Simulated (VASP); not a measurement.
SrRu3, 4 atoms in the cell. Symmetry: Pmm2, No. 25, orthorhombic system. The conventional cell has a = 4.056 Å, b = 4.056 Å, c = 4.056 Å, α = 90.00°, β = 90.00°, γ = 90.00°. Within 3.8 Å of Sr (site symmetry mm2) lie 12 Ru at 2.85 to 2.88 Å. Within 3.8 Å of Ru (site symmetry mm2) lie 4 Sr at 2.87 Å and 8 Ru at 2.87 Å. Within 3.8 Å of Ru (site symmetry mm2) lie 8 Ru at 2.85 to 2.88 Å and 4 Sr at 2.87 Å. Within 3.8 Å of Ru (site symmetry mm2) lie 4 Sr at 2.85 to 2.88 Å and 8 Ru at 2.85 to 2.88 Å.  This cell differs from its parent crystal: atom 4 (Ru) moved 0.02 Å along z.

```yaml
Program: VASP 6.6.1
Task: single point
Functional: PBEsol
Potentials_or_basis: VASP PAW PBE potentials, release 64 (Sr_sv, Ru_pv)
Cutoff: 500 eV
k_mesh: 8 × 8 × 8
Occupations: gaussian, width 0.05 eV
Spin: no spin polarisation
Dipole_correction: no
Further_INCAR_settings: ALGO = Normal; EDIFF = 1e-06; NBANDS = 34
```

Potentials or basis: VASP PAW PBE potentials, release 64 (Sr_sv, Ru_pv).

The run is started by

```console
$ cat potpaw_PBE.64/Sr_sv/POTCAR potpaw_PBE.64/Ru_pv/POTCAR > POTCAR
$ mpirun -np 1 vasp_std > vasp.out
```

Hardware: 1 thread of Intel(R) Xeon(R) Platinum 8259CL CPU @ 2.50GHz (Skylake/Cascade Lake) (shared host).

Estimate the wall time of this run.

Wall time 4.8 min on 1 thread of Intel(R) Xeon(R) Platinum 8259CL CPU @ 2.50GHz (Skylake/Cascade Lake) (shared host), peak memory 0.34 GiB. Counts: scf iterations 15, k points 125.
